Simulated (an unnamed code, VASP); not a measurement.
C: VASP beside the unnamed code

The input INCAR:

```
ALGO = Normal ; EDIFF = 1E-6
ENCUT = 520 ; GGA = PE
ISIF = 2 ; ISMEAR = 0
IVDW = 12 ; LASPH = T
LCHARG = T ; LELF = T
LREAL = F ; LVHAR = T
LWAVE = F ; NBANDS = 11
NELM = 100 ; PREC = Accurate
SIGMA = 0.03
```

KPOINTS

```
k-points
0
Gamma
  16 16 16
```

POSCAR

```
C
1.0
    0.0000000000      2.1621849493      3.4425960629
    1.2490042705      0.0000000000      3.4425960629
    1.2490042705      2.1621849493      0.0000000000
C
2
Direct
    0.1403389013      0.8596610987      0.1403389013
    0.8596610987      0.1403389013      0.8596610987
```

Input for the unnamed code:

```yaml
crystal:
  lattice:
    - [0.0, 2.1621849493, 3.4425960629]
    - [1.2490042705, 0.0, 3.4425960629]
    - [1.2490042705, 2.1621849493, 0.0]
  atoms:
    - { symbol: C, position: [0.1403389013, 0.8596610987, 0.1403389013] }
    - { symbol: C, position: [0.8596610987, 0.1403389013, 0.8596610987] }
basis:
  ecutwfc: 520.0
kpoints:
  mp_grid: { grid: [16, 16, 16] }
hamiltonian:
  xc: pbe
  pseudopotentials: { kind: paw, paw: { folder: soft_1 } }
  dispersion: d3bj
scf:
  occupations: { method: gaussian, width: 0.03 }
output:
  forces: true
  stress: true
  eigenvalues: true
```

Alike in both runs: task single point; functional PBE; dispersion D3(BJ); k mesh 16 × 16 × 16; occupations gaussian, width 0.03 eV; no spin polarisation.

|  | VASP | unnamed code |
| --- | --- | --- |
| version | VASP 6.6.1 | unnamed code |
| potentials or method | VASP PAW PBE potentials, release 64 (C) | scalar-relativistic, plane waves, PAW |
| plane-wave cutoff (eV) | 520 | 520 |
| valence electrons in the cell | 8 | 8 |

VASP gave:

```
gap on the k mesh at the Fermi level (eV)                     : none
pressure (GPa)                                                : 16.2
traceless stress, the component that is largest in VASP (GPa) : 42.43
rms of the force components (eV/Å)                            : 8.324
```

**Question.** Estimate the unnamed code's values.

**Answer.** gap on the k mesh at the Fermi level (eV): none; pressure (GPa): 15.9; traceless stress, the component that is largest in VASP (GPa): 41.55; rms of the force components (eV/Å): 8.261.

Atom by atom the forces differ by 0.063 eV/Å (rms over components). A gap of «none» marks a metal or a gap that the smearing closes.

Time and hardware:

- unnamed code: 3.5 s of wall time on 1 thread of an AMD EPYC 9R45 (Zen 5), started by `dft run input.yaml --threads 1 --pin off --max-ram 2048MiB --backend cpu --events-out ev --progress --plain --runs-dir out`.

Each run was timed once on a host shared with other jobs, which can slow it. A time includes anything else that the run computed. The unnamed code was a development build.
